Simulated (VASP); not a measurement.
Set up this calculation in VASP 6.6.1, as the native input.

| Item | Value |
| --- | --- |
| Task | single point |
| Functional | PBEsol |
| Potentials or basis | VASP PAW PBE potentials, release 64 (Pa, Ru_pv, Ge_d) |
| Cutoff | 520 eV |
| k mesh | 6 × 6 × 4 |
| Occupations | gaussian, width 0.05 eV |
| Spin | collinear spin |
| Starting moments | [2.0, 0.0, 0.0] μB |
| Dipole correction | no |
| Further INCAR settings | ALGO = Normal; EDIFF = 1e-07; NBANDS = 32 |

The structure of PaGeRu lies in POSCAR:

```
PaGeRu
1.0
    4.2104968259      0.0000000000      0.0000000000
   -2.1052484129      3.6463972137      0.0000000000
    0.0000000000      0.0000000000      4.5345240348
Pa Ru Ge
1 1 1
Direct
    0.0000000000      0.0000000000      0.0000000000
    0.6666666667      0.3333333333      0.5000000000
    0.3333333333      0.6666666667      0.5000000000
```

These files were run (other wordings do the same):

INCAR

```
SYSTEM = PaGeRu
PREC = Accurate ; ENCUT = 520
EDIFF = 1E-7 ; ISMEAR = 0
SIGMA = 0.05 ; LREAL = .False.
LASPH = .True. ; NELM = 150
ALGO = Normal ; ISIF = 2
LWAVE = .False. ; LCHARG = .False.
ISPIN = 2 ; MAGMOM = 2 0 0
LORBIT = 11 ; LMAXMIX = 6
GGA = PS ; NBANDS = 32
```

KPOINTS

```
regular mesh
0
Gamma
  6 6 4
  0 0 0
```

Potentials or basis: VASP PAW PBE potentials, release 64 (Pa, Ru_pv, Ge_d).

The run is started by

```sh
$ cat potpaw_PBE.64/Pa/POTCAR potpaw_PBE.64/Ru_pv/POTCAR potpaw_PBE.64/Ge_d/POTCAR > POTCAR
$ mpirun -np 1 vasp_std > vasp.out
```

It gave:

The pressure is -16.3 GPa. The net moment is 0.57 μB per cell, the site moments are Pa +0.40; Ru +0.01; Ge +0.01 μB and the valence electrons inside the program's atomic spheres are Pa 10.25; Ru 12.66; Ge 12.46.

Caveat: the stress differs along the axes, from -25 to -12 GPa; a moment this small can come from the mesh or the smearing; the PAW data sets were made with another functional, which shifts forces and pressure a little.

It took 61 s on 1 thread of Intel(R) Xeon(R) 6975P-C (Granite Rapids), with other jobs on the host, peak memory 0.28 GiB.
